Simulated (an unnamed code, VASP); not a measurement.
Two plane-wave programs on Cu3O2

```
Cu O
1.0
     2.96300    1.71069    2.19579
    -2.96300    1.71069    2.19579
     0.00000   -3.42138    2.19579
Cu O
3 2
Cartesian
  1.4815 0.8553 1.0979
  -1.4815 0.8553 1.0979
  0.0000 -1.7107 1.0979
  0.0000 0.0000 1.7323
  0.0000 0.0000 4.8551
```

Alike in both runs: functional PBE; k mesh 12 × 12 × 12; occupations gaussian, width 0.1 eV; no spin polarisation.

The unnamed code relaxed the structure, and its values are those at the end. VASP's run is a single point on that final structure, the one shown.

```csv
,VASP,unnamed code
version,VASP 6.6.1,unnamed code
potentials or method,"VASP PAW PBE potentials, release 64 (Cu, O), cutoff 520 eV","scalar-relativistic, plane waves, PAW"
valence electrons in the cell,45,69
```

|  | VASP | unnamed code | unnamed code less VASP |
| --- | --- | --- | --- |
| gap on the k mesh at the Fermi level (eV) | none | none | - |
| pressure (GPa) | 0.9 | 0.0 | -0.82 |
| rms of the force components (eV/Å) | 0.031 | 0.001 | -0.0304 |

A gap of «none» marks a metal or a gap that the smearing closes. The functional is the same, so the differences come from potentials, cutoffs and numerics. VASP's potentials hold 45 valence electrons a cell and the unnamed code's 69, so a difference there can come from the potentials and not from the codes.

How long it took:

- unnamed code: 244 s of wall time on 1 thread of an Intel Xeon at 2.5 GHz (Skylake/Cascade Lake), started by `dft run input.yaml --threads 1 --pin off --max-ram 2560MiB --backend cpu --events-out ev --progress --plain --runs-dir out`.

Each run was timed once on a shared host, so it is rough. The unnamed code's time covers its whole relaxation, of 4 steps. The unnamed code was a development build. These times show the scale of the cost.
